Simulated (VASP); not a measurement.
Input of a VASP 6.6.1 run:

INCAR

```
SYSTEM = Ti3S2
ALGO = Normal
EDIFF = 1E-6
ENCUT = 520
GGA = PS
ISIF = 2
ISMEAR = -1
LASPH = .TRUE.
LCHARG = .FALSE.
LREAL = .FALSE.
LWAVE = .FALSE.
NBANDS = 32
NELM = 80
PREC = Accurate
SIGMA = 0.05
```

KPOINTS

```
k-points
0
G
  6 6 6
  0 0 0
```

The input POSCAR:

```
Ti3S2
1.0
    2.5507420440      1.4726716057      3.1349774861
   -2.5507420440      1.4726716057      3.1349774861
    0.0000000000     -2.9453432114      3.1349774861
Ti S
3 2
Direct
    0.0000000000      0.3444170197      0.6555829803
    0.6555829803      0.0000000000      0.3444170197
    0.3444170197      0.6555829803      0.0000000000
    0.1634812143      0.1634812143      0.1634812143
    0.8365187857      0.8365187857      0.8365187857
```

Potentials or basis: VASP PAW PBE potentials, release 64 (Ti_sv, S).

Launch:

```sh
$ cat potpaw_PBE.64/Ti_sv/POTCAR potpaw_PBE.64/S/POTCAR > POTCAR
$ mpirun -np 1 vasp_std > vasp.out
```

(1) Estimate the band gap on the k mesh.

(2) Predict the largest force.

Results:

(1) zero (bands 24 and 25 overlap by 0.10 eV).

(2) 0.015 eV/Å.

Caveat: the PAW data sets were made with another functional, which shifts forces and pressure a little.

The PBEsol single point behind this (5 atoms in its input) took 22 s on one MPI rank of Intel Xeon 6975P-C (Granite Rapids). The host was shared, so the time is rough.
